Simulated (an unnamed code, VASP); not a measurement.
## SiHCl3 in VASP and in the unnamed code

```xyz
5
Lattice="14.0000 0.0000 0.0000 0.0000 14.5000 0.0000 0.0000 0.0000 15.0000" Properties=species:S:1:pos:R:3 pbc="T T T"
Cl    5.5826    8.9598    6.4615
Cl    5.5129    5.5402    6.5174
Cl    8.4871    7.2087    6.3659
Si    6.5311    7.2538    7.1303
H     6.5907    7.2606    8.6341
```

Alike in both runs: task relaxation of the atoms; functional PBE; k mesh 1 × 1 × 1; occupations gaussian, width 0.005 eV; no spin polarisation.

|  | VASP | unnamed code |
| --- | --- | --- |
| version | VASP 6.6.1 | unnamed code |
| potentials or method | VASP PAW PBE potentials, release 64 (Cl, Si, H) | scalar-relativistic, plane waves, PAW |
| plane-wave cutoff (eV) | 450 | 420 |
| valence electrons in the cell | 26 | 26 |

VASP gave:

- gap on the k mesh at the Fermi level, each at its own relaxed structure (eV): 6.55

Task: What did the unnamed code give for the same quantities?

Result: gap on the k mesh at the Fermi level, each at its own relaxed structure (eV): 6.48.

Run times:

- unnamed code: 13 s of wall time on 4 threads of an Arm Neoverse V1, started by `dft run input.yaml --threads 4 --pin off --max-ram 11264MiB --backend cpu --events-out ev --progress --plain --runs-dir out`.

Each run was timed once on a shared host, so it is rough. The unnamed code's time covers its whole relaxation, of 4 steps. The unnamed code was a development build.
